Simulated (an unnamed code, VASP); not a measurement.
Ti4Se: VASP beside the unnamed code

```xyz
5
Lattice="4.6504 0.0000 0.0000 0.0000 4.6504 0.0000 0.0000 0.0000 4.6504" Properties=species:S:1:pos:R:3 pbc="T T T"
Ti    0.0000    0.0000    0.0000
Ti    2.3252    2.3252    0.0000
Ti    2.3252    0.0000    2.3252
Ti    0.0000    2.3252    2.3252
Se    2.3252    2.3252    2.3252
```

Change from the starting cell: species swapped into the Mn4N type (Pm-3m, No. 221).

Alike in both runs: task relaxation of cell and atoms; functional PBE; k mesh 8 × 8 × 8; occupations gaussian, width 0.1 eV; collinear spin.

|  | VASP | unnamed code |
| --- | --- | --- |
| version | VASP 6.6.1 | unnamed code |
| potentials or method | VASP PAW PBE potentials, release 64 (Ti_sv, Se) | scalar-relativistic, plane waves, PAW |
| plane-wave cutoff (eV) | 600 | 420 |
| valence electrons in the cell | 54 | 64 |

VASP gave:

```
gap on the k mesh at the Fermi level, each at its own relaxed structure (eV)  : none
net moment per atom (μB)                                                      : 0.00
relaxed volume (Å³/atom)                                                      : 20.15
relaxed length of the cell vector where the two differ most in proportion (Å) : 4.653
```

Q: Which values does the unnamed code return?

A: gap on the k mesh at the Fermi level, each at its own relaxed structure (eV): none; net moment per atom (μB): 0.00; relaxed volume (Å³/atom): 20.10; relaxed length of the cell vector where the two differ most in proportion (Å): 4.649.

A gap of «none» marks a metal or a gap that the smearing closes. VASP's potentials hold 54 valence electrons a cell and the unnamed code's 64, so a difference there can come from the potentials and not from the codes. The unnamed code's warnings: seeded moment not kept.

Time and hardware:

- unnamed code: 66 s of wall time on 1 thread of an Arm Neoverse V2, started by `dft run input.yaml --threads 1 --pin off --max-ram 2560MiB --backend cpu --events-out ev --progress --plain --runs-dir out`.

Each time is that of a single run on a host shared with other jobs, which can slow it. The unnamed code's time covers its whole relaxation, of 3 steps. The unnamed code was a development build. These times show the scale of the cost.
